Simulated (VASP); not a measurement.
A run of VASP 6.6.1 is set up as follows.

File INCAR:

```
PREC = Accurate
ENCUT = 600
EDIFF = 1E-6
ISMEAR = 0
SIGMA = 0.02
LREAL = False
LASPH = True
NELM = 120
ALGO = Normal
ISIF = 2
LWAVE = False
LCHARG = False
GGA = CA
NBANDS = 30
GGA_COMPAT = False
```

File KPOINTS:

```
regular mesh
0
Gamma
  8 8 8
```

Contents of POSCAR:

```
ZrPbO3
1.0
    4.1084336161      0.0000000000      0.0000000000
    0.0000000000      4.1084336161      0.0000000000
    0.0000000000      0.0000000000      4.1084336161
Pb Zr O
1 1 3
Direct
    0.0000000000      0.0000000000      0.0000000000
    0.5000000000      0.5000000000      0.5000000000
    0.5000000000      0.5000000000      0.0000000000
    0.0000000000      0.5000000000      0.5000000000
    0.5000000000      0.0000000000      0.5000000000
```

Potentials or basis: VASP PAW LDA potentials, release 64 (Pb_d, Zr_sv, O).

Launch:

```sh
$ cat potpaw_LDA.64/Pb_d/POTCAR potpaw_LDA.64/Zr_sv/POTCAR potpaw_LDA.64/O/POTCAR > POTCAR
$ mpirun -np 1 vasp_std > vasp.out
```

Question: Estimate the pressure.

Answer: 0.4 GPa.

Question: Predict the band gap on the k mesh.

Answer: 2.34 eV.

Caveat: spin-orbit coupling is left out, which moves the levels of the heavy elements. A k mesh can miss the band edges.

Run time: the LDA single point behind this (5 atoms in its input) needed 58 s of wall time on one MPI rank of Intel Xeon 8481C. The host was shared, so the time is rough.
